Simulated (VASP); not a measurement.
Here is a VASP 6.6.1 calculation.

File POSCAR:

```
AlC3
1.0
    3.2100000000      0.0000000000      0.0000000000
    0.0000000000      3.2100000000      0.0000000000
    0.0000000000      0.0000000000      3.2100000000
Al C
1 3
Direct
    0.0000000000      0.0000000000      0.0000000000
    0.0000000000      0.5000000000      0.5000000000
    0.5000000000      0.0000000000      0.5000000000
    0.5000000000      0.5000000000      0.0000000000
```

The input INCAR.step1:

```
SYSTEM = AlC3
PREC     = Accurate       ! precision mode
ENCUT    = 660            ! plane-wave cutoff, eV
ISMEAR   = -1             ! smearing method
SIGMA    = 0.05           ! smearing width, eV
LREAL    = .FALSE.        ! projectors in reciprocal space
LASPH    = .TRUE.         ! aspherical terms in the spheres
NELM     = 120            ! most SCF steps
GGA      = PE             ! functional
ALGO     = Normal         ! electronic algorithm
EDIFF    = 1E-5           ! SCF threshold, eV
LWAVE    = .TRUE.         ! write WAVECAR
LCHARG   = .FALSE.        ! write CHGCAR
GGA_COMPAT= .FALSE.      
IBRION   = 2              ! ionic algorithm
ISIF     = 3              ! what is computed and relaxed
EDIFFG   = -0.005         ! ionic threshold
NELMIN   = 4            
NSW      = 100            ! ionic steps
```

The input INCAR.step2:

```
SYSTEM = AlC3
PREC     = Accurate       ! precision mode
ENCUT    = 660            ! plane-wave cutoff, eV
EDIFF    = 1E-7           ! SCF threshold, eV
ISMEAR   = -1             ! smearing method
SIGMA    = 0.05           ! smearing width, eV
LREAL    = .FALSE.        ! projectors in reciprocal space
LASPH    = .TRUE.         ! aspherical terms in the spheres
NELM     = 120            ! most SCF steps
ALGO     = Normal         ! electronic algorithm
ISIF     = 3              ! what is computed and relaxed
LWAVE    = .FALSE.        ! write WAVECAR
LCHARG   = .FALSE.        ! write CHGCAR
METAGGA  = R2SCAN         ! meta-GGA
LMIXTAU  = .TRUE.       
IBRION   = 2              ! ionic algorithm
NSW      = 60             ! ionic steps
EDIFFG   = -0.03          ! ionic threshold
ISTART   = 1            
GGA_COMPAT= .FALSE.      
NELMIN   = 4
```

Contents of KPOINTS:

```
regular mesh
0
G
  7 7 7
  0 0 0
```

Potentials or basis: VASP PAW PBE potentials, release 64 (Al, C).

The run is started by

```console
$ cat potpaw_PBE.64/Al/POTCAR potpaw_PBE.64/C/POTCAR > POTCAR
$ cp INCAR.step1 INCAR
$ mpirun -np 1 vasp_std > vasp.out
$ cp INCAR.step2 INCAR
$ mpirun -np 1 vasp_std > vasp.out
```

Problem. Predict the space group after relaxing (to 0.1 Å).

Solution. Pm-3m (No. 221).

Problem. Estimate the relaxed volume.

Solution. 8.12 Å³/atom.

Problem. Predict the band gap on the k mesh.

Solution. Zero (an odd number of electrons rules out a gap without spin polarisation).

Problem. Estimate the relaxed cell.

Solution. a = 3.191 Å, b = 3.191 Å, c = 3.191 Å, α = 90.00°, β = 90.00°, γ = 90.00°.

Final structure:
```xyz
4
Lattice="3.1905 0.0000 0.0000 0.0000 3.1905 0.0000 0.0000 0.0000 3.1905" Properties=species:S:1:pos:R:3 pbc="T T T"
Al    0.0000    0.0000    0.0000
C     0.0000    1.5953    1.5953
C     1.5953    0.0000    1.5953
C     1.5953    1.5953    0.0000
```

Caveat: the PAW data sets were made with another functional, which shifts forces and pressure a little; an odd number of electrons without spin polarisation forces a metal; a magnetic or distorted state may lie lower.

Time and hardware: the r2SCAN cell relaxation behind this (4 atoms in its input) needed 2 min of wall time on one MPI rank of Intel Xeon (Emerald Rapids). The host was shared, so the time is rough.
